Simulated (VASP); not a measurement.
Write the native input for VASP 6.6.1 that does the following.

| Property | Result |
| --- | --- |
| Task | relaxation of cell and atoms |
| Functional | PBE |
| Potentials or basis | VASP PAW PBE potentials, release 64 (Ho_3, Te, I), 4f in core |
| Cutoff | 500 eV |
| k mesh | 6 × 6 × 2 |
| Occupations | gaussian, width 0.1 eV |
| Spin | no spin polarisation |
| Dipole correction | no |
| Mended | yes |
| Further INCAR settings | ALGO = Normal; EDIFF = 1e-07; IBRION = 2; EDIFFG = -0.04; NSW = 90; ISIF = 3 |

The structure of HoTeI lies in POSCAR:

```
HoTeI
1.0
    5.6349333732      0.0000000000      0.0000000000
   -2.8174666866      4.8799954498      0.0000000000
    0.0000000000      0.0000000000      8.0086057483
Ho Te I
2 2 2
Direct
    0.0000000000      0.0000000000      0.5000000000
    0.0000000000      0.0000000000      0.0000000000
    0.3333333333      0.6666666667      0.5000000000
    0.6666666667      0.3333333333      0.5000000000
    0.3333333333      0.6666666667      0.0000000000
    0.6666666667      0.3333333333      0.0000000000
```

The cell was built from a structure type or drawn by symmetry, and may not be a known phase.

These files were run (other wordings do the same):

INCAR

```
SYSTEM = HoTeI
  PREC = Accurate
  ENCUT = 500
  EDIFF = 1E-7
  ISMEAR = 0
  SIGMA = 0.1
  LREAL = .False.
  LASPH = .True.
  NELM = 200
  ALGO = Normal
  ISIF = 3
  LWAVE = .False.
  LCHARG = .False.
  GGA = PE
  IBRION = 2
  NSW = 90
  EDIFFG = -0.04
  GGA_COMPAT = .False.
  NELMIN = 4
  LMAXMIX = 6
```

KPOINTS

```
regular mesh
0
Gamma
  6 6 2
  0 0 0
```

Potentials or basis: VASP PAW PBE potentials, release 64 (Ho_3, Te, I), 4f in core.

Command:

```sh
$ cat potpaw_PBE.64/Ho_3/POTCAR potpaw_PBE.64/Te/POTCAR potpaw_PBE.64/I/POTCAR > POTCAR
$ mpirun -np 1 vasp_std > vasp.out
```

Results of the run:

```
Relaxed volume                        : 38.02 Å³/atom
Relaxed cell                          : a = 5.602 Å, b = 5.602 Å, c = 8.393 Å, α = 90.00°, β = 90.00°, γ = 120.00°
Space group after relaxing (to 0.1 Å) : P6/mmm (No. 191)
Energy gained by relaxing             : 7.9 meV/atom
Ionic steps                           : 5
Pressure after relaxing               : 0.0 GPa
Band gap on the k mesh                : zero (bands 22 and 23 overlap by 0.49 eV)
```

Caveat: the k points lie up to 0.37 Å⁻¹ apart in the final cell; spin-orbit coupling is left out, which moves the levels of the heavy elements; the 4f electrons are frozen in the core, so they carry no moment and show no levels; the run has no spin polarisation.

Wall time 3.6 min on 1 thread of Intel(R) Xeon(R) 6975P-C (Granite Rapids), with other jobs on the host, peak memory 0.36 GiB.
